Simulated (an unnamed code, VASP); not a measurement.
# WS2: VASP beside the unnamed code

```
S W
1.0
     3.17438    0.00000    0.00000
    -1.58719    2.74909    0.00000
     0.00000    0.00000   24.94000
S W
2 1
Direct
  0.66667 0.33333 0.30954
  0.66667 0.33333 0.43440
  0.33333 0.66667 0.37195
```

Alike in both runs: task single point; functional PBEsol; k mesh 12 × 12 × 1; occupations gaussian, width 0.04 eV; no spin polarisation.

|  | VASP | unnamed code |
| --- | --- | --- |
| version | VASP 6.6.1 | unnamed code |
| potentials or method | VASP PAW PBE potentials, release 64 (S, W_sv), cutoff 400 eV | scalar-relativistic, plane waves, PAW |
| valence electrons in the cell | 26 | 26 |

```tsv
	VASP	unnamed code	unnamed code less VASP
gap on the k mesh at the Fermi level (eV)	1.81	1.81	-0.003
least direct gap on the mesh (eV)	1.81	1.81	-0.003
rms of the force components (eV/Å)	0.010	0.010	+0.0002
```

VASP's potentials were made for PBE, not for PBEsol, and the unnamed code warns of the same on its side. With one functional, cell and mesh, what is left measures potentials, basis and numerics. The unnamed code's warnings: xc potential rough in thin density.

Neither program's run includes spin-orbit coupling.

Run times:

|  | VASP | unnamed code |
| --- | --- | --- |
| wall time | not given | 7 s |
| run on | 1 core | 2 threads |
| processor | AMD EPYC 7R43 (Zen 3) | Intel Xeon Platinum 8175M (Skylake/Cascade Lake) |
| launch command | `mpirun -np 1 vasp_std > vasp.out` | `dft run input.yaml --threads 2 --pin off --max-ram 5120MiB --backend cpu --events-out ev --progress --plain --runs-dir out` |

Each run was timed once on a host shared with other jobs, which can slow it. A time includes anything else that the run computed. The unnamed code was a development build. These times show the scale of the cost.
